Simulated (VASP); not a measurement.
# MgB2 (P6/mmm) in VASP: single point with PBE

Aim: the single point of MgB2 with PBE.

All numbers are computed with VASP 6.6.1; they aren't measurements. Logs are shortened: lines on timing, memory, paths and dates and some standing lists are left out, and cuts for length are marked.

## 1. The cell of the first run

It takes space group P6/mmm (No. 191, hexagonal). Conventional cell: a = 3.073 Å, b = 3.073 Å, c = 3.532 Å, α = 90.00°, β = 90.00°, γ = 120.00°. Mg (site symmetry 6/mmm) has 12 B at 2.50 Å and 6 Mg at 3.07 Å within 3.3 Å. B (site symmetry -6m2) has 3 B at 1.77 Å within 2.4 Å.

## 2. Single point, PBE

Contents of INCAR:

```
ALGO     = Normal         # electronic algorithm
EDIFF    = 1E-6           # SCF threshold, eV
ENCUT    = 600            # plane-wave cutoff, eV
GGA      = PE             # functional
GGA_COMPAT= F            
ISIF     = 2              # what is computed and relaxed
ISMEAR   = 0              # smearing method
LASPH    = T              # aspherical terms in the spheres
LCHARG   = T              # write CHGCAR
LELF     = T              # ELF
LREAL    = F              # projectors in reciprocal space
LVHAR    = T            
LWAVE    = F              # write WAVECAR
NBANDS   = 11             # bands
NELM     = 120            # most SCF steps
PREC     = Accurate       # precision mode
SIGMA    = 0.1            # smearing width, eV
```

Contents of KPOINTS:

```
k-points
0
Gamma
  15 15 12
```

Contents of POSCAR:

```
MgB2
1.0
    3.0728994144      0.0000000000      0.0000000000
   -1.5364497072      2.6612089561      0.0000000000
    0.0000000000      0.0000000000      3.5319940606
Mg B
1 2
Direct
    0.0000000000      0.0000000000      0.0000000000
    0.3333333333      0.6666666667      0.5000000000
    0.6666666667      0.3333333333      0.5000000000
```

Potentials or basis: VASP PAW PBE potentials, release 64 (Mg, B).

The run is started by

```bash
> cat potpaw_PBE.64/Mg/POTCAR potpaw_PBE.64/B/POTCAR > POTCAR
> mpirun -np 1 vasp_std > vasp.out
```

OUTCAR:

```text
EDIFF = 1E-6
   ENCUT = 600
   GGA = PE
   ISIF = 2
   ISMEAR = 0
   LASPH = T
   LREAL = F
   NELM = 120
   PREC = Accurate

 ion  position               nearest neighbor table
   1  0.000  0.000  0.000-   2 2.50   3 2.50   2 2.50   3 2.50   2 2.50   2 2.50   3 2.50   3 2.50
                             3 2.50   3 2.50   2 2.50   2 2.50
   2  0.333  0.667  0.500-   3 1.77   3 1.77   3 1.77   1 2.50   1 2.50   1 2.50   1 2.50   1 2.50
                             1 2.50
   3  0.667  0.333  0.500-   2 1.77   2 1.77   2 1.77   1 2.50   1 2.50   1 2.50   1 2.50   1 2.50
                             1 2.50

  LATTYP: Found a hexagonal cell.
 ALAT       =     3.0728994144
 C/A-ratio  =     1.1494011304

  Lattice vectors:

 A1 = (   3.0728994144,   0.0000000000,   0.0000000000)
 A2 = (  -1.5364497072,   2.6612089561,   0.0000000000)
 A3 = (   0.0000000000,   0.0000000000,   3.5319940606)

Analysis of symmetry for initial positions (statically):
=====================================================================
 Subroutine PRICEL returns:
 Original cell was already a primitive cell.

 Routine SETGRP: Setting up the symmetry group for a
 hexagonal supercell.

 Subroutine GETGRP returns: Found 24 space group operations
 (whereof 24 operations were pure point group operations)
 out of a pool of 24 trial point group operations.

The static configuration has the point symmetry D_6h.

Analysis of symmetry for dynamics (positions and initial velocities):
=====================================================================
 Subroutine PRICEL returns:
 Original cell was already a primitive cell.

 Routine SETGRP: Setting up the symmetry group for a
 hexagonal supercell.

 Subroutine GETGRP returns: Found 24 space group operations
 (whereof 24 operations were pure point group operations)
 out of a pool of 24 trial point group operations.

The dynamic configuration has the point symmetry D_6h.

 Subroutine INISYM returns: Found 24 space group operations
 (whereof 24 operations are pure point group operations),
 and found     1 'primitive' translations

----------------------------------------------------------------------------------------

                                     Primitive cell

  volume of cell :      28.8833

  direct lattice vectors                    reciprocal lattice vectors
     3.072899414  0.000000000  0.000000000     0.325425556  0.187884532  0.000000000
    -1.536449707  2.661208956  0.000000000     0.000000000  0.375769065  0.000000000
     0.000000000  0.000000000  3.531994061     0.000000000  0.000000000  0.283126184

  length of vectors
     3.072899414  3.072899414  3.531994061     0.375769065  0.375769065  0.283126184

  position of ions in fractional coordinates (direct lattice)
     0.000000000  0.000000000  0.000000000
     0.333333333  0.666666667  0.500000000
     0.666666667  0.333333333  0.500000000

  ion indices of the primitive-cell ions
   primitive index   ion index
                 1           1
                 2           2
                 3           3

----------------------------------------------------------------------------------------

 KPOINTS: k-points

Automatic generation of k-mesh.
 Grid dimensions read from file:
 generate k-points for:   15   15   12

 Generating k-lattice:

  Cartesian coordinates                     Fractional coordinates (reciprocal lattice)
     0.021695037  0.012525635  0.000000000     0.066666667  0.000000000  0.000000000
     0.000000000  0.025051271  0.000000000     0.000000000  0.066666667  0.000000000
     0.000000000  0.000000000  0.023593849     0.000000000  0.000000000  0.083333333

  Length of vectors
     0.025051271  0.025051271  0.023593849

  Shift w.r.t. Gamma in fractional coordinates (k-lattice)
     0.000000000  0.000000000  0.000000000

 Subroutine IBZKPT returns following result:
 ===========================================

 Found    189 irreducible k-points:

 Following reciprocal coordinates:
            Coordinates               Weight
  0.000000  0.000000  0.000000      1.000000
  0.066667 -0.000000  0.000000      6.000000
  0.133333 -0.000000  0.000000      6.000000
  0.200000 -0.000000  0.000000      6.000000
  0.266667 -0.000000  0.000000      6.000000
  0.333333 -0.000000  0.000000      6.000000
[... 16 lines left out ...]
  0.333333  0.200000  0.000000     12.000000
  0.400000  0.200000  0.000000      6.000000
 [... further k-points ...]
   k-points           NKPTS =    189   k-points in BZ     NKDIM =    189   number of bands    NBANDS=     11
   number of dos      NEDOS =    301   number of ions     NIONS =      3
   total plane-waves  NPLWV =  21952
   dimension x,y,z NGX =    28 NGY =   28 NGZ =   28
   dimension x,y,z NGXF=    56 NGYF=   56 NGZF=   56
   ions per type =               1   2
   NGX,Y,Z   is equivalent  to a cutoff of  15.15, 15.15, 13.18 a.u.
   NGXF,Y,Z  is equivalent  to a cutoff of  30.30, 30.30, 26.36 a.u.
 SYSTEM =  unknown system
   PREC   = accura    normal or accurate (medium, high low for compatibility)
   ISTART =      0    job   : 0-new  1-cont  2-samecut
   ICHARG =      2    charge: 1-file 2-atom 10-const
   ISPIN  =      1    spin polarized calculation?
   LNONCOLLINEAR =      F non collinear calculations
   LSORBIT =      F    spin-orbit coupling
   LASPH  =      T    aspherical Exc in radial PAW
   ENCUT  =  600.0 eV  44.10 Ry    6.64 a.u.   6.14  6.14  7.05*2*pi/ulx,y,z
   NELM   =    120;   NELMIN=  2; NELMDL= -5     # of ELM steps
   EDIFF  = 0.1E-05   stopping-criterion for ELM
   LREAL  =      F    real-space projection
   EDIFFG = 0.1E-04   stopping-criterion for IOM
   NSW    =      0    number of steps for IOM
   IBRION =     -1    ionic relax: 0-MD 1-quasi-New 2-CG
   NFREE  =      0    steps in history (QN), initial steepest desc. (CG)
   ISIF   =      2    stress and relaxation
   ISYM   =      2    0-nonsym 1-usesym 2-fastsym
   POTIM  = 0.5000    time-step for ionic-motion
   TEBEG  =    0.0;   TEEND  =   0.0 temperature during run
   PSTRESS=    0.0 pullay stress
   NELECT =       8.0000    total number of electrons
   NUPDOWN=      -1.0000    fix difference up-down
   EMIN   =  10.00;   EMAX   =-10.00  energy-range for DOS
   EFERMI =   0.00;   METHOD = LEGACY
   ISMEAR =     0;   SIGMA  =   0.10  broadening in eV -4-tet -1-fermi 0-gaus
   EFERMI_NEDOS =   21; number of points for ismear=-14 and -15
   IALGO  =     38    algorithm
   IMIX   =      4    mixing-type and parameters
     AMIX     =   0.40;   BMIX     =  1.00
     AMIX_MAG =   1.60;   BMIX_MAG =  1.00
  volume/ion in A,a.u.               =       9.63        64.97
  Fermi-wavevector in a.u.,A,eV,Ry     =   1.067142  2.016607 15.494220  1.138793
  Thomas-Fermi vector in A             =   2.202749
   LORBIT       =      0    0 simple, 1 ext, 2 COOP (PROOUT), +10 PAW based schemes
   GGA     = PE    functional components
   LHFCALC =     F    Hartree Fock is set to
   AEXX    =    0.0000 exact exchange contribution
   IVDW    =     0    specifies the selected vdW correction
   LEPSILON=     F    determine dielectric tensor
   LRPA    =     F    only Hartree local field effects (RPA)
 non-spin polarized calculation
 Gauss-broadening in eV      SIGMA  =   0.10
  energy-cutoff  :      600.00
  volume of cell :       28.88
 maximum number of plane-waves:       975
 NGX is ok and might be reduce to    28

 number of electron       8.0000000 magnetization

 Free energy of the ion-electron system (eV)
  ---------------------------------------------------
  ext. energy  EPLUGINS =         0.00000000
  ---------------------------------------------------
  free energy    TOTEN  =       -15.32713085 eV

  energy without entropy =      -15.32340097  energy(sigma->0) =      -15.32526591

 E-fermi :   5.2914     XC(G=0): -10.9296

 val. band max:        5.2906511349   @ k =   0.0667  -0.0000   0.0000
 cond. band min:       5.2967922126   @ k =   0.1333  -0.0000   0.3333
 fundamental gap:      0.0061410777
 Fermi energy:         5.2914259928

 k-point     1 :       0.0000    0.0000    0.0000
  band No.  band energies     occupation
      1      -7.1499      2.00000
      2       2.2902      2.00000
      3       5.6939      0.00000
      4       5.6939      0.00000
      5       6.8643      0.00000
      6      11.6877      0.00000
      7      11.6877      0.00000
      8      13.5387      0.00000
      9      15.3171      0.00000
     10      18.0924      0.00000
     11      21.4707      0.00000

 k-point     2 :       0.0667   -0.0000    0.0000
  band No.  band energies     occupation
      1      -7.0722      2.00000
      2       2.3662      2.00000
      3       5.2907      1.00874
      4       5.5047      0.00256
      5       6.9341      0.00000
      6      11.6406      0.00000
      7      12.0343      0.00000
      8      13.7043      0.00000
      9      15.0346      0.00000
     10      18.4879      0.00000
     11      21.0773      0.00000

 k-point     3 :       0.1333   -0.0000    0.0000
  band No.  band energies     occupation
      1      -6.8398      2.00000
      2       2.5935      2.00000
      3       4.2770      2.00000
      4       5.0476      1.99943
      5       7.1502      0.00000
      6      11.3955      0.00000
      7      12.9591      0.00000
      8      14.1713      0.00000
      9      14.2506      0.00000
     10      19.5296      0.00000
     11      20.2839      0.00000
[... 267 lines left out ...]
 k-point    23 :       0.3333    0.2000    0.0000
  band No.  band energies     occupation
      1      -3.4933      2.00000
      2      -1.2833      2.00000
      3       0.9844      2.00000
      4       5.6561      0.00000
      5       8.4921      0.00000
      6      10.3203      0.00000
      7      11.7235      0.00000
      8      13.4710      0.00000
      9      14.9770      0.00000
     10      17.1520      0.00000
     11      18.1433      0.00000

 k-point    24 :       0.4000    0.2000    0.0000
  band No.  band energies     occupation
      1      -2.7772      2.00000
      2      -2.0958      2.00000
      3       0.8902      2.00000
      4       6.0531      0.00000
      5       8.0120      0.00000
      6      10.8884      0.00000
      7      11.2461      0.00000
      8      13.3958      0.00000
      9      14.8265      0.00000
     10      17.1550      0.00000
     11      19.1367      0.00000

 [... further k-points ...]
[... 5 lines left out ...]
  --------------------------------------------------------------------------------------
  -------------------------------------------------------------------------------------
  Total       -0.0391612     -0.0391612     -0.0715620     -0.0000000     -0.0000000      0.0000000
  in kB       -2.1722955     -2.1722955     -3.9695935     -0.0000000     -0.0000000      0.0000000
  external PRESSURE =      -2.7713948 kB  Pullay stress =       0.0000000 kB

 VOLUME and BASIS-vectors are now :
 -----------------------------------------------------------------------------
  energy-cutoff  :      600.00
  volume of cell :       28.88
      direct lattice vectors                 reciprocal lattice vectors
     3.072899414  0.000000000  0.000000000     0.325425556  0.187884532  0.000000000
    -1.536449707  2.661208956  0.000000000     0.000000000  0.375769065  0.000000000
     0.000000000  0.000000000  3.531994061     0.000000000  0.000000000  0.283126184

 POSITION                                       TOTAL-FORCE (eV/Angst)
 -----------------------------------------------------------------------------------
      0.00000      0.00000      0.00000        -0.000000     -0.000000     -0.000000
     -0.00000      1.77414      1.76600        -0.000000      0.000000      0.000000
      1.53645      0.88707      1.76600         0.000000     -0.000000     -0.000000
 -----------------------------------------------------------------------------------
    total drift:                                0.000000      0.000000     -0.000000

  FREE ENERGIE OF THE ION-ELECTRON SYSTEM (eV)
  ---------------------------------------------------
  free  energy   TOTEN  =       -15.3271308530 eV

  energy  without entropy=      -15.3234009726  energy(sigma->0) =      -15.32526591
```

It took 60 s on 1 thread of Intel Xeon 8259CL, shared host; peak memory 0.22 GiB.

Results:

```
Free energy            : -15.3271 eV
Pressure               : -0.3 GPa
Band gap on the k mesh : zero (bands 4 and 5 overlap by 3.77 eV)
```

Stress tensor (GPa, compression positive):
```
-0.22  0.00  0.00
 0.00 -0.22  0.00
 0.00  0.00 -0.40
```
